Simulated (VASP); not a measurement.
Set up this calculation in VASP 6.6.1, as the native input.

| Item | Value |
| --- | --- |
| Task | single point |
| Functional | PBE |
| Dispersion | D3(BJ) |
| Potentials or basis | VASP PAW PBE potentials, release 64 (Sn_d, Te) |
| Cutoff | 500 eV |
| k mesh | 18 × 18 × 18 |
| Occupations | gaussian, width 0.15 eV |
| Spin | no spin polarisation |
| Dipole correction | no |
| Further INCAR settings | ALGO = Normal; EDIFF = 1e-06; NBANDS = 17 |

The structure of SnTe lies in POSCAR:

```
SnTe
1.0
    4.0388614329      0.0000000000      0.0000000000
    0.0000000000      4.0388614329      0.0000000000
    0.0000000000      0.0000000000      3.4330322180
Sn Te
1 1
Direct
    0.0000000000      0.0000000000      0.0000000000
    0.5000000000      0.5000000000      0.5000000000
```

This cell differs from its parent crystal: ratio of the length along z to the lengths across it x 0.85, volume and fractional coordinates fixed.

The input as run:

INCAR

```
SYSTEM = SnTe
  PREC = Accurate
  ENCUT = 500
  EDIFF = 1E-6
  ISMEAR = 0
  SIGMA = 0.15
  LREAL = .FALSE.
  LASPH = .TRUE.
  NELM = 120
  ALGO = Normal
  ISIF = 2
  LWAVE = .FALSE.
  LCHARG = .TRUE.
  GGA = PE
  IVDW = 12
  LELF = .TRUE.
  LVHAR = .TRUE.
  NBANDS = 17
  GGA_COMPAT = .FALSE.
```

KPOINTS

```
regular mesh
0
G
  18 18 18
  0 0 0
```

Potentials or basis: VASP PAW PBE potentials, release 64 (Sn_d, Te).

The run is started by

```sh
$ cat potpaw_PBE.64/Sn_d/POTCAR potpaw_PBE.64/Te/POTCAR > POTCAR
$ mpirun -np 1 vasp_std > vasp.out
```

Results of the run:

- Pressure: 0.3 GPa
- Band gap on the k mesh: zero (bands 10 and 11 overlap by 3.59 eV)
- Dispersion energy per atom: -0.444 eV

Caveat: spin-orbit coupling is left out, which moves the levels of the heavy elements.

It took 5.7 min on 1 thread of Oxide Virtual Turin-like Processor, on a shared host, peak memory 0.56 GiB.
